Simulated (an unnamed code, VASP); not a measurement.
## AlAu2 in VASP and in the unnamed code

INCAR

```
SYSTEM = AlAu2
ALGO = Fast
EDIFF = 1E-6
ENCUT = 520
ISIF = 2
ISMEAR = 0
LASPH = .TRUE.
LCHARG = .FALSE.
LREAL = .FALSE.
LWAVE = .FALSE.
NBANDS = 20
NELM = 100
PREC = Accurate
SIGMA = 0.15
```

File KPOINTS:

```
k-points
0
G
  16 16 16
  0 0 0
```

The input POSCAR:

```
AlAu2
1.0
   -1.6193000000      1.6193000000      4.3287266251
    1.6193000000     -1.6193000000      4.3287266251
    1.6193000000      1.6193000000     -4.3287266251
Al Au
1 2
Direct
    0.0000000000      0.0000000000      0.0000000000
    0.6570428093      0.6570428093      0.0000000000
    0.3429571907      0.3429571907      0.0000000000
```

Input for the unnamed code:

```yaml
crystal:
  lattice:
    - [-1.6193, 1.6193, 4.3287266251]
    - [1.6193, -1.6193, 4.3287266251]
    - [1.6193, 1.6193, -4.3287266251]
  atoms:
    - { symbol: Al, position: [0.0, 0.0, 0.0] }
    - { symbol: Au, position: [0.6570428093, 0.6570428093, 0.0] }
    - { symbol: Au, position: [0.3429571907, 0.3429571907, 0.0] }
basis:
  ecutwfc: 420
kpoints:
  mp_grid: { grid: [16, 16, 16] }
hamiltonian:
  xc: lda
scf:
  occupations: { method: gaussian, width: 0.15 }
output:
  forces: true
  stress: true
  eigenvalues: true
```

Alike in both runs: task single point; functional LDA; k mesh 16 × 16 × 16; occupations gaussian, width 0.15 eV; no spin polarisation.

```csv
,VASP,unnamed code
version,VASP 6.6.1,unnamed code
potentials or method,"VASP PAW LDA potentials, release 64 (Al, Au)","scalar-relativistic, plane waves, PAW"
plane-wave cutoff (eV),520,420
valence electrons in the cell,25,41
```

|  | VASP | unnamed code | unnamed code less VASP |
| --- | --- | --- | --- |
| gap on the k mesh at the Fermi level (eV) | none | none | - |
| pressure (GPa) | 7.6 | 7.2 | -0.43 |
| traceless stress, the component that is largest in VASP (GPa) | -0.67 | -0.79 | -0.117 |
| rms of the force components (eV/Å) | 0.069 | 0.076 | +0.0069 |

LDA's correlation is that of Perdew and Zunger in VASP and of Perdew and Wang (1992) in the unnamed code. Atom by atom the forces differ by 0.007 eV/Å (rms over components). A gap of «none» marks a metal or a gap that the smearing closes. VASP's potentials hold 25 valence electrons a cell and the unnamed code's 41, so a difference there can come from the potentials and not from the codes.

Neither program's run includes spin-orbit coupling.

Run times:

|  | VASP | unnamed code |
| --- | --- | --- |
| wall time | not given | 8.8 s |
| run on | 1 core | 2 threads |
| processor | Intel Xeon 8259CL | Arm Neoverse V1 |
| launch command | `mpirun -np 1 vasp_std > vasp.out` | `dft run input.yaml --threads 2 --pin off --max-ram 4096MiB --backend cpu --events-out ev --progress --plain --runs-dir out` |

Each run was timed once on a host shared with other jobs, which can slow it. A run may also have computed things that aren't shown. The unnamed code was a development build.
